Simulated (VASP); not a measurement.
Input of a VASP 6.6.1 run:

File INCAR:

```
SYSTEM = Cu
  ALGO = Normal
  DIPOL = 0.5 0.5 0.500
  EDIFF = 1E-6
  ENCUT = 520
  GGA = PE
  IDIPOL = 3
  ISIF = 2
  ISMEAR = -1
  LASPH = .True.
  LCHARG = .False.
  LDIPOL = .True.
  LREAL = .False.
  LWAVE = .False.
  NBANDS = 36
  NELM = 60
  PREC = Accurate
  SIGMA = 0.05
```

The input KPOINTS:

```
k-points
0
Gamma
  16 11 1
  0 0 0
```

The input POSCAR:

```
Cu
1.0
    2.5664536728      0.0000000000      0.0000000000
    0.0000000000      3.6295135912      0.0000000000
    0.0000000000      0.0000000000     21.1329000000
Cu
5
Direct
    0.0000000000      0.0000000000      0.3785564844
    0.5000000000      0.5000000000      0.4392782420
    0.0000000000      0.0000000000      0.5000000000
    0.5000000000      0.5000000000      0.5607217580
    0.0000000000      0.0000000000      0.6214435156
```

Potentials or basis: VASP PAW PBE potentials, release 64 (Cu).

Command:

```sh
$ cat potpaw_PBE.64/Cu/POTCAR > POTCAR
$ mpirun -np 1 vasp_std > vasp.out
```

(1) Estimate the band gap on the k mesh.

(2) Predict the largest force.

Answers

(1) zero (an odd number of electrons rules out a gap without spin polarisation).

(2) 0.360 eV/Å.

Cost: the PBE single point behind this (5 atoms in its input) took 5.4 min (wall time) on one MPI rank of AMD EPYC 9R45 (Zen 5). The host was shared with other jobs, which can slow a run.
